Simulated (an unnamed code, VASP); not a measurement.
# Cu: VASP beside the unnamed code

```
Cu
1.0
    -1.46310    1.46310    1.30755
     1.46310   -1.46310    1.30755
     1.46310    1.46310   -1.30755
Cu
1
Direct
  0.00000 0.00000 0.00000
```

Alike in both runs: task single point; functional LDA; k mesh 22 × 22 × 22; occupations gaussian, width 0.15 eV; no spin polarisation.

|  | VASP | unnamed code |
| --- | --- | --- |
| version | VASP 6.6.1 | unnamed code |
| potentials or method | VASP PAW LDA potentials, release 64 (Cu), cutoff 520 eV | scalar-relativistic, plane waves, PAW |
| valence electrons in the cell | 11 | 19 |

VASP gave:

```
gap on the k mesh at the Fermi level (eV)                     : none
pressure (GPa)                                                : -2.8
traceless stress, the component that is largest in VASP (GPa) : 0.80
```

Q: What did the unnamed code give for the same quantities?

A: gap on the k mesh at the Fermi level (eV): none; pressure (GPa): -4.0; traceless stress, the component that is largest in VASP (GPa): 0.73.

LDA's correlation is that of Perdew and Zunger in VASP and of Perdew and Wang (1992) in the unnamed code. A gap of «none» marks a metal or a gap that the smearing closes. VASP's potentials hold 11 valence electrons a cell and the unnamed code's 19, so a difference there can come from the potentials and not from the codes.

Time and hardware:

- unnamed code: 3.4 s of wall time on 1 thread of an AMD EPYC 9R45 (Zen 5), started by `dft run input.yaml --threads 1 --pin off --max-ram 2048MiB --backend cpu --events-out ev --progress --plain --runs-dir out`.

Each time is that of a single run on a host shared with other jobs, which can slow it. A time includes anything else that the run computed. The unnamed code was a development build. These times show the scale of the cost.
